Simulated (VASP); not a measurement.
Nb2SnSe:

```
Nb Sn Se
1.0
     4.78326    0.00000    0.00000
     0.00000    4.78326    0.00000
     0.00000    0.00000    4.44466
Nb Sn Se
2 1 1
Direct
  0.00000 0.50000 0.00000
  0.50000 0.00000 0.00000
  0.00000 0.00000 0.00000
  0.00000 0.00000 0.50000
```

The cell was generated, and may not be a known phase.

```yaml
Program: VASP 6.6.1
Task: relaxation of cell and atoms
Functional: PBE
Potentials_or_basis: VASP PAW PBE potentials, release 64 (Nb_sv, Sn_d, Se)
Cutoff: 500 eV
k_mesh: 3 × 3 × 3
Occupations: gaussian, width 0.15 eV
Spin: no spin polarisation
```

At the start: pressure 38.3 GPa; volume 25.42 Å³/atom.

**Question.** How do energy, volume and symmetry change on relaxing?

**Answer.** Over 8 steps the energy falls by 1116.9 meV/atom and the volume is 37.36 Å³/atom (+46.9 %); space group P4/mmm (No. 123, to 0.1 Å) before and after.

The path:
| step | energy change (eV) | largest force (eV/Å) | pressure (GPa) | volume (Å³) |
| --- | --- | --- | --- | --- |
| 1 | 0.0000 | 0.0000 | 38.34 | 101.69 |
| 2 | -2.2484 | 0.0000 | -7.44 | 218.40 |
| 3 | -4.4162 | 0.0000 | -1.06 | 151.59 |
| 4 | -4.4189 | 0.0000 | -0.76 | 150.46 |
| 5 | -4.4194 | 0.0000 | -0.45 | 149.36 |
| 6 | -4.4624 | 0.0000 | 0.70 | 147.19 |
| 7 | -4.4650 | 0.0000 | 0.45 | 147.61 |
| 8 | -4.4675 | 0.0000 | -0.07 | 149.43 |

Final structure:
```cif
data_structure
_symmetry_space_group_name_H-M 'P 1'
_symmetry_Int_Tables_number 1
_cell_length_a 5.2272
_cell_length_b 5.2272
_cell_length_c 5.4689
_cell_angle_alpha 90.000
_cell_angle_beta 90.000
_cell_angle_gamma 90.000
_cell_volume 149.43
loop_
_atom_site_label
_atom_site_type_symbol
_atom_site_fract_x
_atom_site_fract_y
_atom_site_fract_z
_atom_site_occupancy
Nb1 Nb 0.00000 0.50000 0.00000 1
Nb2 Nb 0.50000 0.00000 0.00000 1
Sn1 Sn 0.00000 0.00000 0.00000 1
Se1 Se 0.00000 0.00000 0.50000 1
```

Caveat: the k points lie up to 0.40 Å⁻¹ apart in the final cell; the volume moved by over 15 % at a fixed basis, so the end points are rough.

The PBE cell relaxation behind this (4 atoms in its input) needed 5.7 min of wall time on one MPI rank of Intel Xeon (Emerald Rapids). Launch command: `mpirun -np 1 vasp_std > vasp.out`. The host was shared with other jobs, which can slow a run.
